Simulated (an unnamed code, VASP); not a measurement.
PbI2 in VASP and in the unnamed code

File POSCAR:

```
PbI2
1.0
    4.5657260587      0.0000000000      0.0000000000
   -2.2828630293      3.9540347535      0.0000000000
    0.0000000000      0.0000000000      7.0410820790
Pb I
1 2
Direct
    0.0000000000      0.0000000000      0.0000000000
    0.3333333333      0.6666666667      0.2667794131
    0.6666666667      0.3333333333      0.7332205869
```

The input INCAR.step1:

```
PREC = Accurate ; ENCUT = 400
EDIFF = 1E-5 ; ISMEAR = 0
SIGMA = 0.01 ; LREAL = False
LASPH = True ; NELM = 120
ALGO = Normal ; ISIF = 2
LWAVE = True ; LCHARG = False
NBANDS = 21 ; GGA = PE
GGA_COMPAT = False
```

The input INCAR.step2:

```
PREC = Accurate ; ENCUT = 400
EDIFF = 1E-6 ; ISMEAR = 0
SIGMA = 0.01 ; LREAL = False
LASPH = True ; NELM = 120
ALGO = Normal ; ISIF = 2
LWAVE = False ; LCHARG = False
GGA = PE ; LHFCALC = True
HFSCREEN = 0.2079 ; PRECFOCK = Normal
NBANDS = 21 ; ISTART = 1
GGA_COMPAT = False
```

File KPOINTS:

```
regular mesh
0
Gamma
  6 6 2
```

Input for the unnamed code:

```yaml
crystal:
  lattice:
    - [4.5657260587, 0.0, 0.0]
    - [-2.2828630293, 3.9540347535, 0.0]
    - [0.0, 0.0, 7.041082079]
  atoms:
    - { symbol: Pb, position: [0.0, 0.0, 0.0] }
    - { symbol: I, position: [0.3333333333, 0.6666666667, 0.2667794131] }
    - { symbol: I, position: [0.6666666667, 0.3333333333, 0.7332205869] }
kpoints:
  mp_grid: { grid: [6, 6, 2] }
hamiltonian:
  xc: hse06
scf:
  occupations: { method: fixed }
  n_extra_bands: 4
output:
  forces: true
  stress: true
  eigenvalues: true
```

Alike in both runs: task single point; functional HSE06; k mesh 6 × 6 × 2; no spin polarisation.

|  | VASP | unnamed code |
| --- | --- | --- |
| version | VASP 6.6.1 | unnamed code |
| potentials or method | VASP PAW PBE potentials, release 64 (Pb_d, I) | plane waves, PAW |
| plane-wave cutoff (eV) | 400 | 420 |
| occupations | gaussian, width 0.01 eV | fixed |
| valence electrons in the cell | 28 | 48 |

```tsv
	VASP	unnamed code	unnamed code less VASP
gap on the k mesh at the Fermi level (eV)	2.93	2.93	+0.003
pressure (GPa)	0.7	0.7	+0.05
traceless stress, the component that is largest in VASP (GPa)	-0.09	-0.08	+0.006
rms of the force components (eV/Å)	0.036	0.035	-0.0016
```

Atom by atom the forces differ by 0.002 eV/Å (rms over components). VASP's potentials hold 28 valence electrons a cell and the unnamed code's 48, so a difference there can come from the potentials and not from the codes. The unnamed code's warnings: stress exchange threshold loose, stress scf threshold loose.

The k mesh is coarse, so the values compare programs but aren't converged. Spin-orbit coupling is off throughout.

Cost of the runs:

- unnamed code: 54 s of wall time on 4 threads of an Arm Neoverse N1, started by `dft run input.yaml --threads 4 --pin off --max-ram 3686MiB --backend cpu --events-out ev --progress --plain --runs-dir out`.

Each run was timed once on a host shared with other jobs, which can slow it. A run may also have computed things that aren't shown. The unnamed code was a development build. These times show the scale of the cost.
